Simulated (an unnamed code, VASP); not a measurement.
**One calculation of TiO2, two programs**

The input INCAR:

```
PREC     = Accurate       # precision mode
ENCUT    = 520            # plane-wave cutoff, eV
EDIFF    = 1E-6           # SCF threshold, eV
ISMEAR   = -1             # smearing method
SIGMA    = 0.02           # smearing width, eV
LREAL    = F              # projectors in reciprocal space
LASPH    = T              # aspherical terms in the spheres
NELM     = 60             # most SCF steps
ALGO     = Normal         # electronic algorithm
ISIF     = 2              # what is computed and relaxed
LWAVE    = F              # write WAVECAR
LCHARG   = F              # write CHGCAR
GGA      = PE             # functional
IBRION   = 2              # ionic algorithm
NSW      = 80             # ionic steps
EDIFFG   = -0.02          # ionic threshold
KPAR     = 2
```

The input KPOINTS:

```
regular mesh
0
Gamma
  4 4 4
```

POSCAR

```
TiO2
1.0
    4.5150000000      0.0000000000      0.0000000000
    0.0000000000      5.4970000000      0.0000000000
    0.0000000000      0.0000000000      4.9390000000
Ti O
4 8
Direct
    0.0000000000      0.1710000000      0.2500000000
    0.5000000000      0.3290000000      0.7500000000
    0.0000000000      0.8290000000      0.7500000000
    0.5000000000      0.6710000000      0.2500000000
    0.2860000000      0.3760000000      0.4120000000
    0.2140000000      0.1240000000      0.9120000000
    0.7860000000      0.1240000000      0.5880000000
    0.7140000000      0.3760000000      0.0880000000
    0.7140000000      0.6240000000      0.5880000000
    0.7860000000      0.8760000000      0.0880000000
    0.2140000000      0.8760000000      0.4120000000
    0.2860000000      0.6240000000      0.9120000000
```

Input for the unnamed code:

```yaml
crystal:
  lattice:
    - [4.515, 0.0, 0.0]
    - [0.0, 5.497, 0.0]
    - [0.0, 0.0, 4.939]
  atoms:
    - { symbol: Ti, position: [0.0, 0.171, 0.25] }
    - { symbol: Ti, position: [0.5, 0.329, 0.75] }
    - { symbol: Ti, position: [0.0, 0.829, 0.75] }
    - { symbol: Ti, position: [0.5, 0.671, 0.25] }
    - { symbol: O, position: [0.286, 0.376, 0.412] }
    - { symbol: O, position: [0.214, 0.124, 0.912] }
    - { symbol: O, position: [0.786, 0.124, 0.588] }
    - { symbol: O, position: [0.714, 0.376, 0.088] }
    - { symbol: O, position: [0.714, 0.624, 0.588] }
    - { symbol: O, position: [0.786, 0.876, 0.088] }
    - { symbol: O, position: [0.214, 0.876, 0.412] }
    - { symbol: O, position: [0.286, 0.624, 0.912] }
kpoints:
  mp_grid: { grid: [4, 4, 4] }
scf:
  occupations: { method: fermi_dirac, width: 0.02 }
hamiltonian:
  xc: pbe
  pseudopotentials: { kind: paw, frozen_core: stored }
output:
  forces: true
  stress: true
  populations: true
  efg: { quadrupole_moments_barn: { Ti: 0.247, O: -0.02558 } }
relax:
  f_tol: 0.02
  max_steps: 60
```

Alike in both runs: task relaxation of the atoms; functional PBE; k mesh 4 × 4 × 4; occupations fermi-dirac, width 0.02 eV; no spin polarisation.

|  | VASP | unnamed code |
| --- | --- | --- |
| version | VASP 6.6.1 | unnamed code |
| potentials or method | VASP PAW PBE potentials, release 64 (Ti_sv, O) | plane-wave PAW, scalar-relativistic |
| plane-wave cutoff (eV) | 520 | 420 |
| valence electrons in the cell | 96 | 96 |

```tsv
	VASP	unnamed code	unnamed code less VASP
gap on the k mesh at the Fermi level, each at its own relaxed structure (eV)	2.60	2.63	+0.032
```

The unnamed code's warnings: stress scf threshold loose.

Time and hardware:

- unnamed code: 24 s of wall time on 1 thread of an AMD EPYC 9R14 (Zen 4), started by `dft run input.yaml --threads 1 --pin off --max-ram 3072MiB --backend cpu --events-out ev --progress --plain --runs-dir out`.

Each run was timed once on a shared host, so it is rough. The unnamed code's time covers its whole relaxation, of 5 steps. The unnamed code was a development build. These times show the scale of the cost.
